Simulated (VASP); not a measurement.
# BO (Fmm2) in VASP: further runs

The runs below take BO through single point, with PBE.

Program: VASP 6.6.1. These are calculated values, not measurements. Logs are shortened: lines on timing, memory, paths and dates and some standing lists are left out, and cuts for length are marked.

### Step 1. The cell of the first run

Symmetry: Fmm2, No. 42, orthorhombic system. Conventional cell: a = 2.523 Å, b = 6.398 Å, c = 4.419 Å, α = 90.00°, β = 90.00°, γ = 90.00°. B (site symmetry mm2) has 3 O at 1.46 to 1.47 Å within 1.9 Å. Within 1.9 Å of O (site symmetry mm2) lie 3 B at 1.46 to 1.47 Å.

The cell was generated, and may not be a known phase.

### Step 2. Single point, PBE, collinear spin, ferromagnetic start

INCAR reads:

```
SYSTEM = BO
PREC = Accurate
ENCUT = 520
EDIFF = 1E-6
ISMEAR = 0
SIGMA = 0.1
LREAL = .False.
LASPH = .True.
NELM = 150
ALGO = Normal
ISIF = 2
LWAVE = .False.
LCHARG = .False.
ISPIN = 2
MAGMOM = 0 1
LORBIT = 11
GGA = PE
NBANDS = 16
```

KPOINTS reads:

```
Automatic mesh
0
Gamma
  8 8 8
  0 0 0
```

POSCAR reads:

```
BO
1.0
    0.0000000000      3.1990557049      2.2092530285
    1.2614355295      0.0000000000      2.2092530285
    1.2614355295      3.1990557049      0.0000000000
B O
1 1
Direct
    0.0002202459      0.0002202459      0.9997797541
    0.6664797541      0.6664797541      0.3335202459
```

Potentials or basis: VASP PAW PBE potentials, release 64 (B, O).

The run is started by

```
> cat potpaw_PBE.64/B/POTCAR potpaw_PBE.64/O/POTCAR > POTCAR
> mpirun -np 1 vasp_std > vasp.out
```

OUTCAR:

```text
SYSTEM = BO
   PREC = Accurate
   ENCUT = 520
   EDIFF = 1E-6
   ISMEAR = 0
   LREAL = .False.
   LASPH = .True.
   NELM = 150
   ISIF = 2
   ISPIN = 2
   LORBIT = 11
   GGA = PE

 ion  position               nearest neighbor table
   1  0.000  0.000  1.000-   2 1.46   2 1.46   2 1.47
   2  0.666  0.666  0.334-   1 1.46   1 1.46   1 1.47

  LATTYP: Found a face centered orthorhombic cell.
 ALAT       =     2.5228710590
 B/A-ratio  =     1.7513800562
 C/A-ratio  =     2.5360437613

  Lattice vectors:

 A1 = (   0.0000000000,   3.1990557049,   2.2092530285)
 A2 = (  -1.2614355295,   3.1990557049,   0.0000000000)
 A3 = (  -1.2614355295,   0.0000000000,   2.2092530285)

Analysis of symmetry for initial positions (statically):
=====================================================================
 Subroutine PRICEL returns:
 Original cell was already a primitive cell.

 Routine SETGRP: Setting up the symmetry group for a
 face centered orthorhombic supercell.

 Subroutine GETGRP returns: Found  4 space group operations
 (whereof  4 operations were pure point group operations)
 out of a pool of  8 trial point group operations.

The static configuration has the point symmetry C_2v.

Analysis of symmetry for dynamics (positions and initial velocities):
=====================================================================
 Subroutine PRICEL returns:
 Original cell was already a primitive cell.

 Routine SETGRP: Setting up the symmetry group for a
 face centered orthorhombic supercell.

 Subroutine GETGRP returns: Found  4 space group operations
 (whereof  4 operations were pure point group operations)
 out of a pool of  8 trial point group operations.

The dynamic configuration has the point symmetry C_2v.

Analysis of structural, dynamic, and magnetic symmetry:
=====================================================================
 Subroutine PRICEL returns:
 Original cell was already a primitive cell.

 Routine SETGRP: Setting up the symmetry group for a
 face centered orthorhombic supercell.

 Subroutine GETGRP returns: Found  4 space group operations
 (whereof  4 operations were pure point group operations)
 out of a pool of  8 trial point group operations.

The overall configuration has the point symmetry C_2v.

 Subroutine INISYM returns: Found  4 space group operations
 (whereof  4 operations are pure point group operations),
 and found     1 'primitive' translations

----------------------------------------------------------------------------------------

                                     Primitive cell

  volume of cell :      17.8305

  direct lattice vectors                    reciprocal lattice vectors
     0.000000000  3.199055705  2.209253029    -0.396373805  0.156296122  0.226320839
     1.261435529  0.000000000  2.209253029     0.396373805 -0.156296122  0.226320839
     1.261435529  3.199055705  0.000000000     0.396373805  0.156296122 -0.226320839

  length of vectors
     3.887770100  2.544016222  3.438775509     0.482453928  0.482453928  0.482453928

  position of ions in fractional coordinates (direct lattice)
     0.000220246  0.000220246  0.999779754
     0.666479754  0.666479754  0.333520246

  ion indices of the primitive-cell ions
   primitive index   ion index
                 1           1
                 2           2

----------------------------------------------------------------------------------------

 KPOINTS: Automatic mesh

Automatic generation of k-mesh.
 Grid dimensions read from file:
 generate k-points for:    8    8    8

 Generating k-lattice:

  Cartesian coordinates                     Fractional coordinates (reciprocal lattice)
    -0.049546726  0.019537015  0.028290105     0.125000000 -0.000000000 -0.000000000
     0.049546726 -0.019537015  0.028290105     0.000000000  0.125000000  0.000000000
     0.049546726  0.019537015 -0.028290105    -0.000000000  0.000000000  0.125000000

  Length of vectors
     0.060306741  0.060306741  0.060306741

  Shift w.r.t. Gamma in fractional coordinates (k-lattice)
     0.000000000  0.000000000  0.000000000

 Subroutine IBZKPT returns following result:
 ===========================================

 Found     95 irreducible k-points:

 Following reciprocal coordinates:
            Coordinates               Weight
  0.000000  0.000000  0.000000      1.000000
  0.125000  0.000000  0.000000      8.000000
  0.250000  0.000000  0.000000      8.000000
  0.375000  0.000000  0.000000      8.000000
  0.500000  0.000000  0.000000      4.000000
  0.125000  0.125000  0.000000      2.000000
[... 16 lines left out ...]
  0.250000  0.000000  0.125000      8.000000
  0.375000  0.000000  0.125000      8.000000
 [... further k-points ...]
   k-points           NKPTS =     95   k-points in BZ     NKDIM =     95   number of bands    NBANDS=     16
   number of dos      NEDOS =    301   number of ions     NIONS =      2
   total plane-waves  NPLWV =  16800
   dimension x,y,z NGX =    30 NGY =   20 NGZ =   28
   dimension x,y,z NGXF=    60 NGYF=   40 NGZF=   56
   ions per type =               1   1
   NGX,Y,Z   is equivalent  to a cutoff of  12.83, 13.07, 13.54 a.u.
   NGXF,Y,Z  is equivalent  to a cutoff of  25.66, 26.14, 27.07 a.u.
 SYSTEM =  BO
   PREC   = accura    normal or accurate (medium, high low for compatibility)
   ISTART =      0    job   : 0-new  1-cont  2-samecut
   ICHARG =      2    charge: 1-file 2-atom 10-const
   ISPIN  =      2    spin polarized calculation?
   LNONCOLLINEAR =      F non collinear calculations
   LSORBIT =      F    spin-orbit coupling
   LASPH  =      T    aspherical Exc in radial PAW
   ENCUT  =  520.0 eV  38.22 Ry    6.18 a.u.   7.23  4.73  6.39*2*pi/ulx,y,z
   NELM   =    150;   NELMIN=  2; NELMDL= -5     # of ELM steps
   EDIFF  = 0.1E-05   stopping-criterion for ELM
   LREAL  =      F    real-space projection
   EDIFFG = 0.1E-04   stopping-criterion for IOM
   NSW    =      0    number of steps for IOM
   IBRION =     -1    ionic relax: 0-MD 1-quasi-New 2-CG
   NFREE  =      0    steps in history (QN), initial steepest desc. (CG)
   ISIF   =      2    stress and relaxation
   ISYM   =      2    0-nonsym 1-usesym 2-fastsym
   POTIM  = 0.5000    time-step for ionic-motion
   TEBEG  =    0.0;   TEEND  =   0.0 temperature during run
   PSTRESS=    0.0 pullay stress
   NELECT =       9.0000    total number of electrons
   NUPDOWN=      -1.0000    fix difference up-down
   EMIN   =  10.00;   EMAX   =-10.00  energy-range for DOS
   EFERMI =   0.00;   METHOD = LEGACY
   ISMEAR =     0;   SIGMA  =   0.10  broadening in eV -4-tet -1-fermi 0-gaus
   EFERMI_NEDOS =   21; number of points for ismear=-14 and -15
   IALGO  =     38    algorithm
   IMIX   =      4    mixing-type and parameters
     AMIX     =   0.40;   BMIX     =  1.00
     AMIX_MAG =   1.60;   BMIX_MAG =  1.00
  volume/ion in A,a.u.               =       8.92        60.16
  Fermi-wavevector in a.u.,A,eV,Ry     =   1.303472  2.463204 23.116817  1.699038
  Thomas-Fermi vector in A             =   2.434471
   LORBIT       =     11    0 simple, 1 ext, 2 COOP (PROOUT), +10 PAW based schemes
   GGA     = PE    functional components
   LHFCALC =     F    Hartree Fock is set to
   AEXX    =    0.0000 exact exchange contribution
   IVDW    =     0    specifies the selected vdW correction
   LEPSILON=     F    determine dielectric tensor
   LRPA    =     F    only Hartree local field effects (RPA)
 spin polarized calculation
 Gauss-broadening in eV      SIGMA  =   0.10
  energy-cutoff  :      520.00
  volume of cell :       17.83
 maximum number of plane-waves:       503
 NGX is ok and might be reduce to    30

 number of electron       8.9999999 magnetization      -0.0002027

 number of electron       8.9999999 magnetization       0.0064849

 Free energy of the ion-electron system (eV)
  ---------------------------------------------------
  ext. energy  EPLUGINS =         0.00000000
  ---------------------------------------------------
  free energy    TOTEN  =       -12.42114216 eV

  energy without entropy =      -12.41412402  energy(sigma->0) =      -12.41763309

 E-fermi :   7.1087     XC(G=0): -10.5006

 val. band max:        7.1068690036   @ k =   0.3750   0.0000   0.0000
 cond. band min:       7.1112179873   @ k =  -0.3750  -0.0000   0.2500
 fundamental gap:      0.0043489837
 Fermi energy:         7.1087349669

 spin component 1

 k-point     1 :       0.0000    0.0000    0.0000
  band No.  band energies     occupation
      1     -20.4591      1.00000
      2      -3.5844      1.00000
      3      -3.0792      1.00000
      4      -3.0584      1.00000
      5       4.9961      1.00000
      6      12.1567      0.00000
[... 8 lines left out ...]
     15      35.8109      0.00000
     16      37.1211      0.00000
[... 419 lines left out ...]
 k-point    24 :       0.3750    0.0000    0.1250
  band No.  band energies     occupation
      1     -19.5971      1.00000
      2      -6.0756      1.00000
      3      -4.2004      1.00000
      4      -3.2987      1.00000
      5       7.5908      0.00000
      6      10.0107      0.00000
[... 8 lines left out ...]
     15      35.6723      0.00000
     16      39.9524      0.00000

 [... further k-points ...]

 spin component 2

 k-point     1 :       0.0000    0.0000    0.0000
  band No.  band energies     occupation
      1     -20.4570      1.00000
      2      -3.5786      1.00000
      3      -3.0783      1.00000
      4      -3.0575      1.00000
      5       5.0074      1.00000
      6      12.1597      0.00000
[... 8 lines left out ...]
     15      35.8184      0.00000
     16      37.1274      0.00000
[... 419 lines left out ...]
 k-point    24 :       0.3750    0.0000    0.1250
  band No.  band energies     occupation
      1     -19.5952      1.00000
      2      -6.0736      1.00000
      3      -4.1993      1.00000
      4      -3.2928      1.00000
      5       7.6017      0.00000
      6      10.0206      0.00000
[... 8 lines left out ...]
     15      35.6799      0.00000
     16      39.9582      0.00000

 [... further k-points ...]

------------------------ aborting loop because EDIFF is reached ----------------------------------------

  FORCE on cell =-STRESS in cart. coord.  units (eV):
  Direction    XX          YY          ZZ          XY          YZ          ZX
  --------------------------------------------------------------------------------------
  -------------------------------------------------------------------------------------
  Total        0.0327402     -0.0598828      0.0132875      0.0000000      0.0000000      0.0000000
  in kB        2.9419114     -5.3808447      1.1939617      0.0000000      0.0000000      0.0000000
  external PRESSURE =      -0.4149905 kB  Pullay stress =       0.0000000 kB

 VOLUME and BASIS-vectors are now :
 -----------------------------------------------------------------------------
  energy-cutoff  :      520.00
  volume of cell :       17.83
      direct lattice vectors                 reciprocal lattice vectors
     0.000000000  3.199055705  2.209253029    -0.396373805  0.156296122  0.226320839
     1.261435529  0.000000000  2.209253029     0.396373805 -0.156296122  0.226320839
     1.261435529  3.199055705  0.000000000     0.396373805  0.156296122 -0.226320839

 POSITION                                       TOTAL-FORCE (eV/Angst)
 -----------------------------------------------------------------------------------
      1.26144      3.19906      0.00097         0.000000      0.000000     -0.029513
      1.26144      3.19906      2.94484         0.000000      0.000000      0.029513
 -----------------------------------------------------------------------------------
    total drift:                                0.000003     -0.000014     -0.000274

  FREE ENERGIE OF THE ION-ELECTRON SYSTEM (eV)
  ---------------------------------------------------
  free  energy   TOTEN  =       -12.4211421604 eV

  energy  without entropy=      -12.4141240203  energy(sigma->0) =      -12.41763309

 total charge

# of ion       s       p       d       tot
------------------------------------------
    1        0.598   1.350   0.000   1.948
    2        1.549   3.648   0.000   5.197
--------------------------------------------------
tot          2.146   4.998   0.000   7.145

 magnetization (x)

# of ion       s       p       d       tot
------------------------------------------
    1        0.000   0.004   0.000   0.004
    2        0.000   0.001   0.000   0.001
--------------------------------------------------
tot          0.000   0.004   0.000   0.005
```

Wall time 2.3 min (1 thread of Intel Xeon Platinum 8559C (Emerald Rapids), shared host); peak memory 0.18 GiB.

Results:

```
Free energy                                           : -12.4211 eV
Pressure                                              : 0.0 GPa
Largest force                                         : 0.030 eV/Å
Net moment                                            : 0.01 μB per cell
Valence electrons inside the program's atomic spheres : B 1.95; O 5.20
```

Forces in eV/Å, atoms in the order of the input:
```
B    0.000  0.000 -0.030
O    0.000  0.000  0.030
```

Caveat: the k points lie up to 0.38 Å⁻¹ apart.

### Step 3. Single point, PBE

This run uses another cell than the first one, of 8.87 Å³/atom.

INCAR reads:

```
SYSTEM = BO
PREC     = Accurate       ! precision mode
ENCUT    = 520            ! plane-wave cutoff, eV
EDIFF    = 1E-6           ! SCF threshold, eV
ISMEAR   = 0              ! smearing method
SIGMA    = 0.1            ! smearing width, eV
LREAL    = .False.        ! projectors in reciprocal space
LASPH    = .True.         ! aspherical terms in the spheres
NELM     = 100            ! most SCF steps
ALGO     = Normal         ! electronic algorithm
ISIF     = 2              ! what is computed and relaxed
LWAVE    = .False.        ! write WAVECAR
LCHARG   = .True.         ! write CHGCAR
GGA      = PE             ! functional
LELF     = .True.         ! ELF
LVHAR    = .True.       
NBANDS   = 12             ! bands
```

KPOINTS reads:

```
Automatic mesh
0
Gamma
  26 26 26
  0 0 0
```

POSCAR reads:

```
BO
1.0
    0.0000000000      3.1815760010      2.2117793311
    1.2604406506      0.0000000000      2.2117793311
    1.2604406506      3.1815760010      0.0000000000
B O
1 1
Direct
   -0.0003042381     -0.0003042381      1.0003042381
    0.6670042381      0.6670042381      0.3329957619
```

Potentials or basis: VASP PAW PBE potentials, release 64 (B, O).

The run is started by

```
> cat potpaw_PBE.64/B/POTCAR potpaw_PBE.64/O/POTCAR > POTCAR
> mpirun -np 1 vasp_std > vasp.out
```

Run time: 5.4 min. Hardware: 1 thread of Intel Xeon Platinum 8559C (Emerald Rapids), shared host; peak memory 0.56 GiB.

The run converged. Its results:

```
Free energy            : -12.4269 eV
Pressure               : 0.1 GPa
Band gap on the k mesh : zero (an odd number of electrons rules out a gap without spin polarisation)
```

Stress tensor (GPa, compression positive):
```
 0.38  0.00  0.00
 0.00 -0.26  0.00
 0.00  0.00  0.29
```

Levels at points of the mesh, in eV from the Fermi level:
```
           k point  band 3  band 4  band 5  band 6  band 7  band 8
(0.00, 0.00, 0.00)  -10.26  -10.15   -2.14    5.06    5.08    5.40
(0.50, 0.00, 0.00)  -12.26   -8.70   -0.73    2.32    6.66   10.94
(0.50, 0.50, 0.00)  -12.06   -8.32    0.94    2.03    5.34    9.78
(0.50, 0.00, 0.50)  -10.25  -10.18    1.78    1.96    5.16    5.20
(0.00, 0.50, 0.50)  -12.12   -9.19   -1.83    2.76    8.64    9.30
```

Caveat: an odd number of electrons without spin polarisation forces a metal; a magnetic or distorted state may lie lower.
